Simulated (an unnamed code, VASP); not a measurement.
## Two plane-wave programs on RuBrCl4

```xyz
6
Lattice="0.0000 4.0672 4.0672 4.0672 0.0000 4.0672 4.0672 4.0672 0.0000" Properties=species:S:1:pos:R:3 pbc="T T T"
Ru    0.0000    0.0000    0.0000
Br    6.1007    6.1007    6.1007
Cl    3.0470    5.0873    5.0873
Cl    3.0470    3.0470    3.0470
Cl    5.0873    3.0470    5.0873
Cl    5.0873    5.0873    3.0470
```

Change from the starting cell: species swapped into the Be4AlNi type (F-43m, No. 216).

Alike in both runs: functional PBE; k mesh 8 × 8 × 8; occupations gaussian, width 0.1 eV; collinear spin.

The unnamed code relaxed the structure, and its values are those at the end. VASP's run is a single point on that final structure, the one shown.

```csv
,VASP,unnamed code
version,VASP 6.6.1,unnamed code
potentials or method,"VASP PAW PBE potentials, release 64 (Ru_pv, Br, Cl)","scalar-relativistic, plane waves, PAW"
plane-wave cutoff (eV),520,420
valence electrons in the cell,49,51
```

|  | VASP | unnamed code | unnamed code less VASP |
| --- | --- | --- | --- |
| gap on the k mesh at the Fermi level (eV) | none | none | - |
| pressure (GPa) | 0.0 | 0.0 | +0.05 |
| rms of the force components (eV/Å) | 0.012 | 0.005 | -0.0075 |
| net moment per atom (μB) | 0.54 | 0.55 | +0.011 |
| size of the moment on the site where the two differ most (μB) | 3.19 | 3.33 | +0.134 |

Site moments also hang on the region over which each program counts them. A gap of «none» marks a metal or a gap that the smearing closes. VASP's potentials hold 49 valence electrons a cell and the unnamed code's 51, so a difference there can come from the potentials and not from the codes.

Time and hardware:

|  | unnamed code | VASP |
| --- | --- | --- |
| wall time | 6.8 min | not given |
| run on | 1 thread | 1 core |
| processor | Intel Xeon at 2.7 GHz | Intel Xeon Platinum 8259CL (Skylake/Cascade Lake) |
| launch command | `dft run input.yaml --threads 1 --pin off --max-ram 2560MiB --backend cpu --events-out ev --progress --plain --runs-dir out` | `mpirun -np 1 vasp_std > vasp.out` |

Each time is that of a single run on a host shared with other jobs, which can slow it. The unnamed code's time covers its whole relaxation, of 7 steps. The unnamed code was a development build. These times show the scale of the cost.
